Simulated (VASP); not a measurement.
# AsP in VASP: a series of runs

AsP is run at these levels: PBE+D3(BJ); tasks: single point.

All numbers are computed with VASP 6.6.1; they aren't measurements. Logs are shortened: lines on timing, memory, paths and dates and some standing lists are left out, and cuts for length are marked.

### 1 The cell of the first run

The cell holds a slab with vacuum, 2 atoms: a = 3.522 Å, b = 3.522 Å, c = 28.000 Å, α = 90.00°, β = 90.00°, γ = 120.00°.

### 2 Single point, PBE+D3(BJ)

Contents of INCAR:

```
  ALGO = Normal
  DIPOL = 0.5 0.5 0.500
  EDIFF = 1E-6
  ENCUT = 400
  GGA = PE
  GGA_COMPAT = F
  IDIPOL = 3
  ISIF = 2
  ISMEAR = 0
  IVDW = 12
  LASPH = T
  LCHARG = F
  LDIPOL = T
  LREAL = F
  LWAVE = F
  NBANDS = 12
  NELM = 120
  NELMDL = -8
  PREC = Accurate
  SIGMA = 0.02
```

Contents of KPOINTS:

```
k-points
0
Gamma
  9 9 1
```

Contents of POSCAR:

```
AsP
1.0
    3.5220000000      0.0000000000      0.0000000000
   -1.7610000000      3.0501414721      0.0000000000
    0.0000000000      0.0000000000     28.0000000000
P As
1 1
Direct
    0.3333333333      0.6666666667      0.5303928571
    0.6666666667      0.3333333333      0.4696071429
```

Potentials or basis: VASP PAW PBE potentials, release 64 (P, As).

Run with:

```bash
$ cat potpaw_PBE.64/P/POTCAR potpaw_PBE.64/As/POTCAR > POTCAR
$ mpirun -np 1 vasp_std > vasp.out
```

OUTCAR:

```text
EDIFF = 1E-6
   ENCUT = 400
   GGA = PE
   ISIF = 2
   ISMEAR = 0
   IVDW = 12
   LASPH = T
   LREAL = F
   NELM = 120
   NELMDL = -8
   PREC = Accurate
 IVDW          = 12

 ion  position               nearest neighbor table
   1  0.333  0.667  0.530-   2 2.65   2 2.65   2 2.65
   2  0.667  0.333  0.470-   1 2.65   1 2.65   1 2.65

  LATTYP: Found a hexagonal cell.
 ALAT       =     3.5220000000
 C/A-ratio  =     7.9500283930

  Lattice vectors:

 A1 = (   3.5220000000,   0.0000000000,   0.0000000000)
 A2 = (  -1.7610000000,   3.0501414721,   0.0000000000)
 A3 = (   0.0000000000,   0.0000000000,  28.0000000000)

Analysis of symmetry for initial positions (statically):
=====================================================================
 Subroutine PRICEL returns:
 Original cell was already a primitive cell.

 Routine SETGRP: Setting up the symmetry group for a
 hexagonal supercell.

 Subroutine GETGRP returns: Found  6 space group operations
 (whereof  6 operations were pure point group operations)
 out of a pool of 24 trial point group operations.

The static configuration has the point symmetry C_3v.

Analysis of symmetry for dynamics (positions and initial velocities):
=====================================================================
 Subroutine PRICEL returns:
 Original cell was already a primitive cell.

 Routine SETGRP: Setting up the symmetry group for a
 hexagonal supercell.

 Subroutine GETGRP returns: Found  6 space group operations
 (whereof  6 operations were pure point group operations)
 out of a pool of 24 trial point group operations.

The dynamic configuration has the point symmetry C_3v.

 Subroutine INISYM returns: Found  6 space group operations
 (whereof  6 operations are pure point group operations),
 and found     1 'primitive' translations

----------------------------------------------------------------------------------------

                                     Primitive cell

  volume of cell :     300.7928

  direct lattice vectors                    reciprocal lattice vectors
     3.522000000  0.000000000  0.000000000     0.283929585  0.163926823  0.000000000
    -1.761000000  3.050141472  0.000000000     0.000000000  0.327853645  0.000000000
     0.000000000  0.000000000 28.000000000     0.000000000  0.000000000  0.035714286

  length of vectors
     3.522000000  3.522000000 28.000000000     0.327853645  0.327853645  0.035714286

  position of ions in fractional coordinates (direct lattice)
     0.333333333  0.666666667  0.530392857
     0.666666667  0.333333333  0.469607143

[... 79 lines left out ...]
   EFERMI_NEDOS =   21; number of points for ismear=-14 and -15
   IALGO  =     38    algorithm
   IMIX   =      4    mixing-type and parameters
     AMIX     =   0.40;   BMIX     =  1.00
     AMIX_MAG =   1.60;   BMIX_MAG =  1.00
  volume/ion in A,a.u.               =     150.40      1014.92
  Fermi-wavevector in a.u.,A,eV,Ry     =   0.526404  0.994759  3.770188  0.277101
  Thomas-Fermi vector in A             =   1.547082
   LORBIT       =      0    0 simple, 1 ext, 2 COOP (PROOUT), +10 PAW based schemes
   GGA     = PE    functional components
   LHFCALC =     F    Hartree Fock is set to
   AEXX    =    0.0000 exact exchange contribution
   IVDW    =    12    specifies the selected vdW correction
   LEPSILON=     F    determine dielectric tensor
   LRPA    =     F    only Hartree local field effects (RPA)
 non-spin polarized calculation
 Gauss-broadening in eV      SIGMA  =   0.02
  energy-cutoff  :      400.00
  volume of cell :      300.79
 maximum number of plane-waves:      5486
 NGX is ok and might be reduce to    24
   NGX = 11   NGY = 11   NGZ = 91

 number of electron      10.0000001 magnetization

 dipolmoment           0.000000      0.000000      0.031347 electrons x Angstroem

 Free energy of the ion-electron system (eV)
  ---------------------------------------------------
  ext. energy  EPLUGINS =         0.00000000
  ---------------------------------------------------
  free energy    TOTEN  =        -9.02488622 eV

  energy without entropy =       -9.02433133  energy(sigma->0) =       -9.02460878

 E-fermi :  -2.7090     XC(G=0):  -1.9341

 val. band max:       -2.7102925714   @ k =   0.0000   0.0000   0.0000
 cond. band min:      -2.7077034313   @ k =   0.3333   0.3333   0.0000
 fundamental gap:      0.0025891401
 Fermi energy:        -2.7089980854

 k-point     1 :       0.0000    0.0000    0.0000
  band No.  band energies     occupation
      1     -16.0214      2.00000
      2     -11.4888      2.00000
      3      -5.1947      2.00000
      4      -2.7103      1.07295
      5      -2.7103      1.07293
      6      -1.1629      0.00000
      7      -0.2524      0.00000
      8      -0.2524      0.00000
      9       0.8648      0.00000
     10       1.2993      0.00000
     11       1.3746      0.00000
     12       1.8641      0.00000
[... 151 lines left out ...]
 k-point    12 :       0.3333    0.3333    0.0000
  band No.  band energies     occupation
      1     -13.0060      2.00000
      2     -12.3209      2.00000
      3      -7.1530      2.00000
      4      -5.8646      2.00000
      5      -5.8450      2.00000
      6      -2.7077      0.92706
      7      -0.5658      0.00000
      8      -0.3812      0.00000
      9       3.9511      0.00000
     10       5.2921      0.00000
     11       5.3949      0.00000
     12       5.8611      0.00000

------------------------ aborting loop because EDIFF is reached ----------------------------------------

 vacuum level on the upper side and lower side of the slab       (xc-potential included)         0.251        -0.266

 Edisp (eV)   -0.38735

 E8    (eV) :    -0.1675

  FORCE on cell =-STRESS in cart. coord.  units (eV):
  Direction    XX          YY          ZZ          XY          YZ          ZX
  --------------------------------------------------------------------------------------
  -------------------------------------------------------------------------------------
  Total      -2.13022    -2.13022    -6.64926     0.00000     0.00000     0.00000
  in kB     -11.34663   -11.34663   -35.41741     0.00000     0.00000     0.00000
  external pressure =      -19.37 kB  Pullay stress =        0.00 kB

 VOLUME and BASIS-vectors are now :
 -----------------------------------------------------------------------------
  energy-cutoff  :      400.00
  volume of cell :      300.79
      direct lattice vectors                 reciprocal lattice vectors
     3.522000000  0.000000000  0.000000000     0.283929585  0.163926823  0.000000000
    -1.761000000  3.050141472  0.000000000     0.000000000  0.327853645  0.000000000
     0.000000000  0.000000000 28.000000000     0.000000000  0.000000000  0.035714286

 POSITION                                       TOTAL-FORCE (eV/Angst)
 -----------------------------------------------------------------------------------
     -0.00000      2.03343     14.85100         0.000000      0.000000     -3.904041
      1.76100      1.01671     13.14900        -0.000000      0.000000      3.904041
 -----------------------------------------------------------------------------------
    total drift:                                0.000000     -0.000000     -0.000084

  FREE ENERGIE OF THE ION-ELECTRON SYSTEM (eV)
  ---------------------------------------------------
  free  energy   TOTEN  =        -9.4122387268 eV

  energy  without entropy=       -9.4116838325  energy(sigma->0) =       -9.41196128

 vacuum level on the upper side and lower side of the slab         1.609         1.080
```

stdout:

```text
POSCAR found type information on POSCAR P As
 POSCAR found :  2 types and       2 ions
 scaLAPACK will be used
 LDA part: xc-table for (Slater+PW92), standard interpolation
 POSCAR, INCAR and KPOINTS ok, starting setup
 FFT: planning ... GRIDC
 FFT: planning ... GRID_SOFT
 FFT: planning ... GRID
 WAVECAR not read
 entering main loop
```

Wall time 44 s (1 thread of Intel Xeon Platinum 8488C (Sapphire Rapids), shared host); peak memory 0.32 GiB.

Results:

* Free energy: -9.4122 eV
* Largest force: 3.904 eV/Å
* Band gap on the k mesh: zero (filled and empty bands touch)
* Dispersion energy per atom: -0.194 eV

Forces on the atoms (eV/Å):
```
P    0.000  0.000 -3.904
As   0.000  0.000  3.904
```

### 3 Single point, PBE+D3(BJ)

Contents of INCAR:

```
ALGO = Normal
DIPOL = 0.5 0.5 0.500
EDIFF = 1E-6
ENCUT = 400
GGA = PE
GGA_COMPAT = F
IDIPOL = 3
ISIF = 2
ISMEAR = 0
IVDW = 12
LASPH = T
LCHARG = F
LDIPOL = T
LREAL = F
LWAVE = F
NBANDS = 12
NELM = 120
NELMDL = -8
PREC = Accurate
SIGMA = 0.02
```

KPOINTS is that of step 2.

Contents of POSCAR:

```
AsP
1.0
    3.5220000000      0.0000000000      0.0000000000
   -1.7610000000      3.0501414721      0.0000000000
    0.0000000000      0.0000000000     28.0000000000
P As
1 1
Direct
    0.3333333333      0.6666666667      0.5050714286
    0.6666666667      0.3333333333      0.4949285714
```

Potentials or basis: VASP PAW PBE potentials, release 64 (P, As).

Run with:

```bash
$ cat potpaw_PBE.64/P/POTCAR potpaw_PBE.64/As/POTCAR > POTCAR
$ mpirun -np 1 vasp_std > vasp.out
```

Wall time 50 s (1 thread of Intel Xeon Platinum 8488C (Sapphire Rapids), shared host); peak memory 0.32 GiB.

It converged, with:

| Quantity | Value |
| --- | --- |
| Free energy | -6.9978 eV |
| Largest force | 2.425 eV/Å |
| Band gap on the k mesh | zero (bands 5 and 6 overlap by 1.44 eV) |
| Dispersion energy per atom | -0.208 eV |

Forces in eV/Å, atoms in the order of the input:
```
P    0.000  0.000  2.425
As   0.000  0.000 -2.425
```

Levels at points of the mesh, in eV from the Fermi level:
```
           k point  band 2  band 3  band 4  band 5  band 6  band 7  band 8  band 9
(0.00, 0.00, 0.00)   -6.00   -4.72   -4.72   -1.12    1.19    1.19    1.98    3.86
```

### 4 Single point, PBE+D3(BJ)

Contents of INCAR:

```
PREC = Accurate
ENCUT = 400
EDIFF = 1E-6
ISMEAR = 0
SIGMA = 0.02
LREAL = F
LASPH = T
NELM = 120
ALGO = Normal
ISIF = 2
LWAVE = F
LCHARG = F
LDIPOL = T
IDIPOL = 3
DIPOL = 0.5 0.5 0.500
GGA = PE
IVDW = 12
NBANDS = 12
GGA_COMPAT = F
NELMDL = -8
```

Contents of KPOINTS:

```
regular mesh
0
Gamma
  9 9 1
```

Contents of POSCAR:

```
AsP
1.0
    3.5220000000      0.0000000000      0.0000000000
   -1.7610000000      3.0501414721      0.0000000000
    0.0000000000      0.0000000000     28.0000000000
P As
1 1
Direct
    0.3333333333      0.6666666667      0.5151964286
    0.6666666667      0.3333333333      0.4848035714
```

Run with:

```bash
$ cat potpaw_PBE.64/P/POTCAR potpaw_PBE.64/As/POTCAR > POTCAR
$ mpirun -np 1 vasp_std > vasp.out
```

Run time: 42 s. Hardware: 1 thread of Intel Xeon Platinum 8488C (Sapphire Rapids), shared host; peak memory 0.32 GiB.

The run converged. Its results:

* Free energy: -9.0535 eV
* Largest force: 4.236 eV/Å
* Band gap on the k mesh: zero (bands 5 and 6 overlap by 0.37 eV)
* Dispersion energy per atom: -0.204 eV

Forces in eV/Å, atoms in the order of the input:
```
P    0.000  0.000  4.236
As   0.000  0.000 -4.236
```

Levels at points of the mesh, in eV from the Fermi level:
| k point | band 2 | band 3 | band 4 | band 5 | band 6 | band 7 | band 8 | band 9 |
| --- | --- | --- | --- | --- | --- | --- | --- | --- |
| (0.00, 0.00, 0.00) | -6.66 | -3.35 | -3.35 | -0.43 | 0.02 | 1.68 | 1.68 | 4.04 |

### 5 The runs side by side

| cell | gap on the mesh (eV) | largest force (eV/Å) |
| --- | --- | --- |
| as given, atomic positions A | none | 3.90 |
| as given, atomic positions B | none | 2.42 |
| as given, atomic positions C | none | 4.24 |

Alike in all rows: task single point; level PBE+D3(BJ); potentials or basis VASP PAW PBE potentials, release 64 (P, As); no spin polarisation; k mesh 9 × 9 × 1; cutoff (eV) 400; smearing gaussian 0.02 eV.

Total energies depend on the potentials used, so only differences within one code and one set of settings carry meaning.

The gap in the log of VASP goes by the Fermi energy; the results here count the filled bands.